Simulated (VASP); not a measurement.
# Bi in VASP: notebook

The runs below take Bi through single point, with PBE.

All numbers are computed with VASP 6.6.1; they aren't measurements. Logs are shortened: lines on timing, memory, paths and dates and some standing lists are left out, and cuts for length are marked.

## 1. The cell of the first run

The cell holds a slab with vacuum, 4 atoms: a = 5.118 Å, b = 4.520 Å, c = 29.360 Å, α = 90.00°, β = 90.00°, γ = 90.00°.

## 2. Single point, PBE

File INCAR:

```
ALGO     = Normal         # electronic algorithm
DIPOL    = 0.5 0.5 0.324
EDIFF    = 1E-6           # SCF threshold, eV
ENCUT    = 520            # plane-wave cutoff, eV
GGA      = PE             # functional
IDIPOL   = 3            
ISIF     = 2              # what is computed and relaxed
ISMEAR   = 0              # smearing method
LASPH    = True           # aspherical terms in the spheres
LCHARG   = False          # write CHGCAR
LDIPOL   = True         
LREAL    = False          # projectors in reciprocal space
LWAVE    = False          # write WAVECAR
NBANDS   = 38             # bands
NELM     = 80             # most SCF steps
PREC     = Accurate       # precision mode
SIGMA    = 0.01           # smearing width, eV
```

File KPOINTS:

```
k-points
0
Gamma
  3 3 1
```

File POSCAR:

```
Bi
1.0
    5.1182504689      0.0000000000      0.0000000000
    0.0000000000      4.5196968759      0.0000000000
    0.0000000000      0.0000000000     29.3597916812
Bi
4
Direct
    0.0480844891      0.0000000000      0.3738669590
    0.4519155109      0.5000000000      0.3738669590
    0.5480844891      0.5000000000      0.2732765973
    0.9519155109      0.0000000000      0.2732765973
```

Potentials or basis: VASP PAW PBE potentials, release 64 (Bi_d).

On the command line:

```sh
cat potpaw_PBE.64/Bi_d/POTCAR > POTCAR
mpirun -np 1 vasp_std > vasp.out
```

OUTCAR:

```text
EDIFF = 1E-6
   ENCUT = 520
   GGA = PE
   ISIF = 2
   ISMEAR = 0
   LASPH = True
   LREAL = False
   NELM = 80
   PREC = Accurate

 ion  position               nearest neighbor table
   1  0.048  0.000  0.374-   4 2.99   2 3.06   2 3.06   2 3.80   2 3.80
   2  0.452  0.500  0.374-   3 2.99   1 3.06   1 3.06   1 3.80   1 3.80
   3  0.548  0.500  0.273-   2 2.99   4 3.06   4 3.06   4 3.80   4 3.80
   4  0.952  0.000  0.273-   1 2.99   3 3.06   3 3.06   3 3.80   3 3.80

  LATTYP: Found a simple orthorhombic cell.
 ALAT       =     4.5196968759
 B/A-ratio  =     1.1324322426
 C/A-ratio  =     6.4959647709

  Lattice vectors:

 A1 = (   0.0000000000,  -4.5196968759,   0.0000000000)
 A2 = (   5.1182504689,   0.0000000000,   0.0000000000)
 A3 = (   0.0000000000,   0.0000000000,  29.3597916812)

Analysis of symmetry for initial positions (statically):
=====================================================================
 Subroutine PRICEL returns:
 Original cell was already a primitive cell.

 Routine SETGRP: Setting up the symmetry group for a
 simple orthorhombic supercell.

 Subroutine GETGRP returns: Found  8 space group operations
 (whereof  2 operations were pure point group operations)
 out of a pool of  8 trial point group operations.

The static configuration has the point symmetry C_1h.
 The point group associated with its full space group is D_2h.

Analysis of symmetry for dynamics (positions and initial velocities):
=====================================================================
 Subroutine PRICEL returns:
 Original cell was already a primitive cell.

 Routine SETGRP: Setting up the symmetry group for a
 simple orthorhombic supercell.

 Subroutine GETGRP returns: Found  8 space group operations
 (whereof  2 operations were pure point group operations)
 out of a pool of  8 trial point group operations.

The dynamic configuration has the point symmetry C_1h.
 The point group associated with its full space group is D_2h.

 Subroutine INISYM returns: Found  8 space group operations
 (whereof  2 operations are pure point group operations),
 and found     1 'primitive' translations

----------------------------------------------------------------------------------------

                                     Primitive cell

  volume of cell :     679.1783

  direct lattice vectors                    reciprocal lattice vectors
     5.118250469  0.000000000  0.000000000     0.195379262  0.000000000  0.000000000
     0.000000000  4.519696876  0.000000000     0.000000000  0.221253776  0.000000000
     0.000000000  0.000000000 29.359791681     0.000000000  0.000000000  0.034060187
[... 77 lines left out ...]
   PSTRESS=    0.0 pullay stress
   NELECT =      60.0000    total number of electrons
   NUPDOWN=      -1.0000    fix difference up-down
   EMIN   =  10.00;   EMAX   =-10.00  energy-range for DOS
   EFERMI =   0.00;   METHOD = LEGACY
   ISMEAR =     0;   SIGMA  =   0.01  broadening in eV -4-tet -1-fermi 0-gaus
   EFERMI_NEDOS =   21; number of points for ismear=-14 and -15
   IALGO  =     38    algorithm
   IMIX   =      4    mixing-type and parameters
     AMIX     =   0.40;   BMIX     =  1.00
     AMIX_MAG =   1.60;   BMIX_MAG =  1.00
  volume/ion in A,a.u.               =     169.79      1145.83
  Fermi-wavevector in a.u.,A,eV,Ry     =   0.729117  1.377832  7.233018  0.531612
  Thomas-Fermi vector in A             =   1.820759
   LORBIT       =      0    0 simple, 1 ext, 2 COOP (PROOUT), +10 PAW based schemes
   GGA     = PE    functional components
   LHFCALC =     F    Hartree Fock is set to
   AEXX    =    0.0000 exact exchange contribution
   IVDW    =     0    specifies the selected vdW correction
   LEPSILON=     F    determine dielectric tensor
   LRPA    =     F    only Hartree local field effects (RPA)
 non-spin polarized calculation
 Gauss-broadening in eV      SIGMA  =   0.01
  energy-cutoff  :      520.00
  volume of cell :      679.18
 maximum number of plane-waves:     18339
 NGX is ok and might be reduce to    40

 dipolmoment           0.000000      0.000000      0.000002 electrons x Angstroem

 number of electron      60.0000022 magnetization

 dipolmoment           0.000000      0.000000     -0.000000 electrons x Angstroem

 Free energy of the ion-electron system (eV)
  ---------------------------------------------------
  ext. energy  EPLUGINS =         0.00000000
  ---------------------------------------------------
  free energy    TOTEN  =       -15.06307668 eV

  energy without entropy =      -15.06307668  energy(sigma->0) =      -15.06307668

 E-fermi :  -1.8078     XC(G=0):  -2.4031

 val. band max:       -1.9094792534   @ k =   0.0000   0.0000   0.0000
 cond. band min:      -1.3467204406   @ k =   0.0000   0.0000   0.0000
 fundamental gap:      0.5627588128
 Fermi energy:        -1.8077639886

 k-point     1 :       0.0000    0.0000    0.0000
  band No.  band energies     occupation
      1     -24.5665      2.00000
      2     -24.5577      2.00000
      3     -24.5483      2.00000
      4     -24.4342      2.00000
      5     -24.4289      2.00000
      6     -24.4226      2.00000
[... 153 lines left out ...]
     37       2.8702      0.00000
     38       3.4414      0.00000

------------------------ aborting loop because EDIFF is reached ----------------------------------------

 vacuum level on the upper side and lower side of the slab       (xc-potential included)        -0.005        -0.005

  FORCE on cell =-STRESS in cart. coord.  units (eV):
  Direction    XX          YY          ZZ          XY          YZ          ZX
  --------------------------------------------------------------------------------------
  -------------------------------------------------------------------------------------
  Total       -0.8605683      1.4576766      2.0695135      0.0000000      0.0000000      0.0000000
  in kB       -2.0300751      3.4386498      4.8819692      0.0000000      0.0000000      0.0000000
  external PRESSURE =       2.0968480 kB  Pullay stress =       0.0000000 kB

 VOLUME and BASIS-vectors are now :
 -----------------------------------------------------------------------------
  energy-cutoff  :      520.00
  volume of cell :      679.18
      direct lattice vectors                 reciprocal lattice vectors
     5.118250469  0.000000000  0.000000000     0.195379262  0.000000000  0.000000000
     0.000000000  4.519696876  0.000000000     0.000000000  0.221253776  0.000000000
     0.000000000  0.000000000 29.359791681     0.000000000  0.000000000  0.034060187

 POSITION                                       TOTAL-FORCE (eV/Angst)
 -----------------------------------------------------------------------------------
      0.24611      0.00000     10.97666        -0.144138      0.000000      0.361451
      2.31302      2.25985     10.97666         0.144138      0.000000      0.361451
      2.80523      2.25985      8.02334        -0.144138      0.000000     -0.361451
      4.87214      0.00000      8.02334         0.144138     -0.000000     -0.361451
 -----------------------------------------------------------------------------------
    total drift:                                0.000000      0.000000     -0.000088

  FREE ENERGIE OF THE ION-ELECTRON SYSTEM (eV)
  ---------------------------------------------------
  free  energy   TOTEN  =       -15.0630766769 eV

  energy  without entropy=      -15.0630766769  energy(sigma->0) =      -15.06307668

 vacuum level on the upper side and lower side of the slab         2.100         2.100
```

OSZICAR:

```text
N       E                     dE             d eps       ncg     rms          rms(c)
DAV:   1     0.509721599828E+03    0.50972E+03   -0.27719E+04   416   0.123E+03
DAV:   2     0.252359644410E+02   -0.48449E+03   -0.47898E+03   360   0.336E+02
DAV:   3    -0.138266846373E+02   -0.39063E+02   -0.38892E+02   372   0.121E+02
[... 14 lines left out ...]
DAV:  18    -0.150630587020E+02   -0.29924E-04   -0.13686E-06   238   0.304E-03    0.463E-04
DAV:  19    -0.150630672960E+02   -0.85940E-05   -0.18054E-07   238   0.201E-03    0.241E-04
DAV:  20    -0.150630749664E+02   -0.76704E-05   -0.23347E-07   238   0.144E-03    0.195E-04
DAV:  21    -0.150630760139E+02   -0.10475E-05    0.19961E-09   246   0.826E-04    0.623E-05
DAV:  22    -0.150630766769E+02   -0.66296E-06    0.38312E-09   232   0.338E-04
   1 F= -.15063077E+02 E0= -.15063077E+02  d E =-.732988E-48
```

stdout:

```text
POSCAR found type information on POSCAR Bi
 POSCAR found :  1 types and       4 ions
 scaLAPACK will be used
 LDA part: xc-table for (Slater+PW92), standard interpolation
 POSCAR, INCAR and KPOINTS ok, starting setup
 FFT: planning ... GRIDC
 FFT: planning ... GRID_SOFT
 FFT: planning ... GRID
 WAVECAR not read
 entering main loop
```

Wall time 2.1 min (1 thread of Intel Xeon 6975P-C (Granite Rapids), shared host); peak memory 0.64 GiB.

What came out:

| Quantity | Value |
| --- | --- |
| Free energy | -15.0631 eV |
| Largest force | 0.389 eV/Å |

Forces in eV/Å, atoms in the order of the input:
```
Bi  -0.144  0.000  0.361
Bi   0.144  0.000  0.361
Bi  -0.144  0.000 -0.361
Bi   0.144  0.000 -0.361
```

Caveat: the k points lie up to 0.46 Å⁻¹ apart; spin-orbit coupling is left out, which moves the levels of the heavy elements.

## 3. Single point, PBE

File INCAR:

```
PREC = Accurate ; ENCUT = 520
EDIFF = 1E-7 ; ISMEAR = 0
SIGMA = 0.01 ; LREAL = F
LASPH = T ; NELM = 100
ALGO = Normal ; ISIF = 2
LWAVE = F ; LCHARG = F
LDIPOL = T ; IDIPOL = 3
DIPOL = 0.5 0.5 0.324 ; GGA = PE
NBANDS = 38
```

File KPOINTS:

```
regular mesh
0
Gamma
  4 4 1
```

POSCAR is that of step 2.

Potentials or basis: VASP PAW PBE potentials, release 64 (Bi_d).

On the command line:

```sh
cat potpaw_PBE.64/Bi_d/POTCAR > POTCAR
mpirun -np 1 vasp_std > vasp.out
```

It took 4.1 min on 1 thread of Intel Xeon 6975P-C (Granite Rapids), shared host; peak memory 0.69 GiB.

The run converged. Its results:

* Free energy: -15.1308 eV
* Largest force: 0.167 eV/Å

Forces on the atoms (eV/Å):
```
Bi  -0.136  0.000  0.098
Bi   0.136  0.000  0.098
Bi  -0.136  0.000 -0.098
Bi   0.136  0.000 -0.098
```

Levels at points of the mesh, in eV from the Fermi level:
```
           k point  band 26  band 27  band 28  band 29  band 30  band 31  band 32  band 33  band 34  band 35
(0.00, 0.00, 0.00)    -2.76    -2.22    -1.38    -0.97    -0.07     0.48     2.33     2.45     2.93     3.41
(0.50, 0.00, 0.00)    -2.07    -1.00    -1.00    -0.62    -0.62     0.87     0.87     1.83     1.83     2.05
(0.00, 0.50, 0.00)    -2.04    -1.51    -1.51    -1.35    -1.35     0.78     0.78     1.16     1.16     2.24
(0.50, 0.50, 0.00)    -3.95    -2.88    -2.88    -1.44    -1.44     2.23     2.23     4.27     4.27     4.45
```

Caveat: spin-orbit coupling is left out, which moves the levels of the heavy elements.
